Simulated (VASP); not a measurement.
Crystal: Pd2PtS3.

```xyz
6
Lattice="4.7405 0.0000 0.0000 -2.3702 4.1054 0.0000 0.0000 0.0000 4.8724" Properties=species:S:1:pos:R:3 pbc="T T T"
Pd    0.0000    2.7369    2.4362
Pd    2.3702    1.3685    2.4362
Pt    0.0000    0.0000    2.4362
S     0.0000    2.7369    0.0000
S     2.3702    1.3685    0.0000
S     0.0000    0.0000    0.0000
```

The cell was generated, and may not be a known phase.

```yaml
Program: VASP 6.6.1
Task: relaxation of cell and atoms
Functional: PBE
Potentials_or_basis: VASP PAW PBE potentials, release 64 (Pd, Pt, S)
Cutoff: 600 eV
k_mesh: 6 × 6 × 4
Occupations: gaussian, width 0.1 eV
Spin: no spin polarisation
```

At the start: pressure -0.0 GPa; volume 15.80 Å³/atom.

Where does the relaxation end?

Over 5 steps the energy falls by 46.4 meV/atom and the volume is 16.12 Å³/atom (+2.0 %); space group P6/mmm (No. 191, to 0.1 Å) before and after.

Step by step:
```csv
step,energy change (eV),largest force (eV/Å),pressure (GPa),volume (Å³)
1,0.0000,0.0000,-0.02,94.82
2,-0.2357,0.0000,4.06,94.56
3,-0.2622,0.0000,2.62,94.66
4,-0.2720,0.0000,-1.64,98.07
5,-0.2786,0.0000,-0.06,96.71
```

Final structure:
```yaml
crystal:
  lattice:
    - [4.88889, 0.00000, 0.00000]
    - [-2.44444, 4.23390, 0.00000]
    - [0.00000, 0.00000, 4.67225]
  atoms:
    - { symbol: Pd, position: [0.33333, 0.66667, 0.50000] }
    - { symbol: Pd, position: [0.66667, 0.33333, 0.50000] }
    - { symbol: Pt, position: [0.00000, 0.00000, 0.50000] }
    - { symbol: S, position: [0.33333, 0.66667, 0.00000] }
    - { symbol: S, position: [0.66667, 0.33333, 0.00000] }
    - { symbol: S, position: [0.00000, 0.00000, 0.00000] }
```

Caveat: the highest band is partly filled, so the run has too few bands.

Run time: the PBE cell relaxation behind this (6 atoms in its input) needed 3.7 min of wall time on one MPI rank of AMD EPYC 7R13 (Zen 3). Command: `mpirun -np 1 vasp_std > vasp.out`. The host was shared with other jobs.
